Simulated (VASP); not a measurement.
Input of a VASP 6.6.1 run:

INCAR

```
PREC = Accurate ; ENCUT = 600
EDIFF = 1E-6 ; ISMEAR = 0
SIGMA = 0.02 ; LREAL = False
LASPH = True ; NELM = 120
ALGO = Normal ; ISIF = 2
LWAVE = False ; LCHARG = True
GGA = PE ; LELF = True
LVHAR = True ; NBANDS = 26
GGA_COMPAT = False
```

KPOINTS

```
Automatic mesh
0
Gamma
  12 12 6
```

File POSCAR:

```
GaN
1.0
    3.2183650295      0.0000000000      0.0000000000
   -1.6091825148      2.7871858742      0.0000000000
    0.0000000000      0.0000000000      5.2431431168
Ga N
2 2
Direct
    0.3333333333      0.6666666667      0.0006367346
    0.6666666667      0.3333333333      0.5006367346
    0.3333333333      0.6666666667      0.3773632654
    0.6666666667      0.3333333333      0.8773632654
```

Potentials or basis: VASP PAW PBE potentials, release 64 (Ga_d, N).

Run with:

```sh
$ cat potpaw_PBE.64/Ga_d/POTCAR potpaw_PBE.64/N/POTCAR > POTCAR
$ mpirun -np 1 vasp_std > vasp.out
```

Q: What does it give for the band gap on the k mesh?

A: 1.72 eV.

Q: Estimate the pressure.

A: 0.0 GPa.

Timing: the PBE single point behind this (4 atoms in its input) took 1.9 min of wall time on one MPI rank of Intel Xeon 8481C. The host was shared with other jobs.
